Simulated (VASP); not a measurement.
# CdTe: single point with PBE

Crystal: CdTe.

```xyz
2
Lattice="-0.0219 3.2581 3.2581 3.2581 -0.0219 3.2581 3.2581 3.2581 -0.0219" Properties=species:S:1:pos:R:3 pbc="T T T"
Cd   -0.0045   -0.0045   -0.0045
Te    1.6280    1.6280    1.6280
```

This cell differs from its parent crystal: strain along [111] -1.0%.

```
Program                : VASP 6.6.1
Task                   : single point
Functional             : PBE
Potentials or basis    : VASP PAW PBE potentials, release 64 (Cd, Te)
Cutoff                 : 520 eV
k mesh                 : 6 × 6 × 6
Occupations            : fermi-dirac, width 0.02 eV
Spin                   : no spin polarisation
Dipole correction      : no
Further INCAR settings : ALGO = Normal; EDIFF = 1e-06; NBANDS = 16
```

```yaml
Pressure: 1.5 GPa
Band_gap_on_the_k_mesh: 0.66 eV, direct
```

Stress tensor (GPa, compression positive):
```
1.55 0.12 0.12
0.12 1.55 0.12
0.12 0.12 1.55
```

Levels at points of the mesh, in eV from the valence-band top:
| k point | band 6 | band 7 | band 8 | band 9 | band 10 | band 11 | band 12 | band 13 |
| --- | --- | --- | --- | --- | --- | --- | --- | --- |
| (0.00, 0.00, 0.00) | -7.99 | -0.05 | -0.05 | 0.00 | 0.66 | 4.56 | 4.56 | 4.65 |
| (0.50, 0.00, 0.00) | -7.67 | -4.32 | -0.78 | -0.74 | 1.78 | 5.17 | 5.18 | 7.03 |
| (0.50, 0.50, 0.00) | -7.53 | -4.21 | -1.84 | -1.78 | 2.59 | 2.68 | 8.65 | 8.97 |
| (0.50, 0.50, 0.50) | -7.65 | -4.29 | -0.80 | -0.80 | 1.69 | 5.12 | 5.12 | 7.01 |

Wall time 39 s on 1 thread of Intel Xeon 6975P-C, on a shared host, peak memory 0.22 GiB.

Caveat: the cell differs from its parent crystal (strain along [111] -1.0%); spin-orbit coupling is left out, which moves the levels of the heavy elements.
